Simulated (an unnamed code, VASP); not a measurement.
# One calculation of Ti, two programs

POSCAR

```
Ti
1.0
   -1.6665422425      1.6665422425      1.6258948707
    1.6665422425     -1.6665422425      1.6258948707
    1.6665422425      1.6665422425     -1.6258948707
Ti
1
Direct
    0.0000000000      0.0000000000      0.0000000000
```

INCAR.step1

```
ALGO     = Normal         # electronic algorithm
EDIFF    = 1E-4           # SCF threshold, eV
ENCUT    = 520            # plane-wave cutoff, eV
GGA      = PE             # functional
ISMEAR   = 0              # smearing method
LASPH    = True           # aspherical terms in the spheres
LCHARG   = False          # write CHGCAR
LREAL    = False          # projectors in reciprocal space
LWAVE    = True           # write WAVECAR
NBANDS   = 12             # bands
NELM     = 80             # most SCF steps
PREC     = Accurate       # precision mode
SIGMA    = 0.15           # smearing width, eV
```

The input INCAR.step2:

```
ALGO     = Normal         # electronic algorithm
EDIFF    = 1E-6           # SCF threshold, eV
ENCUT    = 520            # plane-wave cutoff, eV
ISIF     = 2              # what is computed and relaxed
ISMEAR   = 0              # smearing method
ISTART   = 1            
LASPH    = True           # aspherical terms in the spheres
LCHARG   = True           # write CHGCAR
LELF     = True           # ELF
LMIXTAU  = True         
LREAL    = False          # projectors in reciprocal space
LVHAR    = True         
LWAVE    = False          # write WAVECAR
METAGGA  = R2SCAN         # meta-GGA
NBANDS   = 12             # bands
NELM     = 80             # most SCF steps
PREC     = Accurate       # precision mode
SIGMA    = 0.15           # smearing width, eV
```

The input KPOINTS:

```
k-points
0
Gamma
  26 26 26
```

Input for the unnamed code:

```yaml
crystal:
  lattice:
    - [-1.6665422425, 1.6665422425, 1.6258948707]
    - [1.6665422425, -1.6665422425, 1.6258948707]
    - [1.6665422425, 1.6665422425, -1.6258948707]
  atoms:
    - { symbol: Ti, position: [0.0, 0.0, 0.0] }
basis:
  ecutwfc: 500
kpoints:
  mp_grid: { grid: [26, 26, 26] }
hamiltonian:
  xc: r2scan
scf:
  occupations: { method: gaussian, width: 0.15 }
output:
  forces: true
  stress: true
  eigenvalues: true
```

Change from the starting cell: strain +0.025 along x and y, +0.000 along z, atoms carried along.

Alike in both runs: task single point; functional r2SCAN; k mesh 26 × 26 × 26; occupations gaussian, width 0.15 eV; no spin polarisation.

|  | VASP | unnamed code |
| --- | --- | --- |
| version | VASP 6.6.1 | unnamed code |
| potentials or method | VASP PAW PBE potentials, release 64 (Ti_sv) | scalar-relativistic, plane waves, PAW |
| plane-wave cutoff (eV) | 520 | 500 |
| valence electrons in the cell | 12 | 12 |

The unnamed code gave:

* gap on the k mesh at the Fermi level (eV): none
* pressure (GPa): -4.9
* traceless stress, the component that is largest in VASP (GPa): -0.73

**Question.** What did VASP give for the same quantities?

**Answer.** gap on the k mesh at the Fermi level (eV): none; pressure (GPa): -4.7; traceless stress, the component that is largest in VASP (GPa): -0.74.

VASP's potentials were made for PBE, not for r2SCAN. A gap of «none» marks a metal or a gap that the smearing closes.

Run times:

|  | unnamed code | VASP |
| --- | --- | --- |
| wall time | 13 s | not given |
| run on | 2 threads | 1 core |
| processor | Intel Xeon Platinum 8488C (Sapphire Rapids) | Intel Xeon Platinum 8488C (Sapphire Rapids) |
| launch command | `dft run input.yaml --threads 2 --pin off --max-ram 5120MiB --backend cpu --events-out ev --progress --plain --runs-dir out` | `mpirun -np 1 vasp_std > vasp.out` |

Each run was timed once on a host shared with other jobs, which can slow it. A time includes anything else that the run computed. The unnamed code was a development build. These times show the scale of the cost.
